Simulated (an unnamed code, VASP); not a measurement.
**YbSe2 in VASP and in the unnamed code**

File INCAR:

```
SYSTEM = YbSe2
PREC = Accurate
ENCUT = 520
EDIFF = 1E-6
ISMEAR = 0
SIGMA = 0.05
LREAL = .FALSE.
LASPH = .TRUE.
NELM = 150
ALGO = Normal
ISIF = 2
LWAVE = .FALSE.
LCHARG = .FALSE.
ISPIN = 2
MAGMOM = 0.05 0 0
LORBIT = 11
LMAXMIX = 6
GGA = PE
NBANDS = 29
```

File KPOINTS:

```
regular mesh
0
G
  10 10 10
  0 0 0
```

The input POSCAR:

```
YbSe2
1.0
    0.0000000000      3.3857225238      3.3857225238
    3.3857225238      0.0000000000      3.3857225238
    3.3857225238      3.3857225238      0.0000000000
Yb Se
1 2
Direct
    0.0000000000      0.0000000000      0.0000000000
    0.2500000000      0.2500000000      0.2500000000
    0.7500000000      0.7500000000      0.7500000000
```

Input for the unnamed code:

```yaml
crystal:
  lattice:
    - [0.0, 3.3857225238, 3.3857225238]
    - [3.3857225238, 0.0, 3.3857225238]
    - [3.3857225238, 3.3857225238, 0.0]
  atoms:
    - { symbol: Yb, position: [0.0, 0.0, 0.0], spin: 0.05 }
    - { symbol: Se, position: [0.25, 0.25, 0.25] }
    - { symbol: Se, position: [0.75, 0.75, 0.75] }
basis:
  ecutwfc: 420
  ecutrho_ratio: 4
kpoints:
  mp_grid: { grid: [10, 10, 10] }
hamiltonian:
  xc: pbe
scf:
  occupations: { method: gaussian, width: 0.05 }
output:
  forces: true
  stress: true
  eigenvalues: true
  populations: true
magnetization:
  spin_polarized: true
```

Alike in both runs: task single point; functional PBE; k mesh 10 × 10 × 10; occupations gaussian, width 0.05 eV; collinear spin.

|  | VASP | unnamed code |
| --- | --- | --- |
| version | VASP 6.6.1 | unnamed code |
| potentials or method | VASP PAW PBE potentials, release 64 (Yb, Se) | scalar-relativistic, plane waves, PAW |
| plane-wave cutoff (eV) | 520 | 420 |
| valence electrons in the cell | 36 | 56 |

|  | VASP | unnamed code | unnamed code less VASP |
| --- | --- | --- | --- |
| gap on the k mesh at the Fermi level (eV) | none | none | - |
| pressure (GPa) | 5.0 | 1.1 | -3.95 |
| net moment per atom (μB) | 0.01 | 0.00 | -0.013 |

A gap of «none» marks a metal or a gap that the smearing closes. One of these differences is far larger than is usual between the two programs; its cause wasn't traced. With one functional, cell and mesh, what is left measures potentials, basis and numerics. VASP's potentials hold 36 valence electrons a cell and the unnamed code's 56, so a difference there can come from the potentials and not from the codes. The unnamed code's warnings: given moment on shells, seeded moment not kept.

Neither program's run includes spin-orbit coupling.

How long it took:

- unnamed code: 21 s of wall time on 2 threads of an Arm Neoverse V1, started by `dft run input.yaml --threads 2 --pin off --max-ram 2662MiB --backend cpu --events-out ev --progress --plain --runs-dir out`.

Each time is that of a single run on a host shared with other jobs, which can slow it. A time includes anything else that the run computed. The unnamed code was a development build.
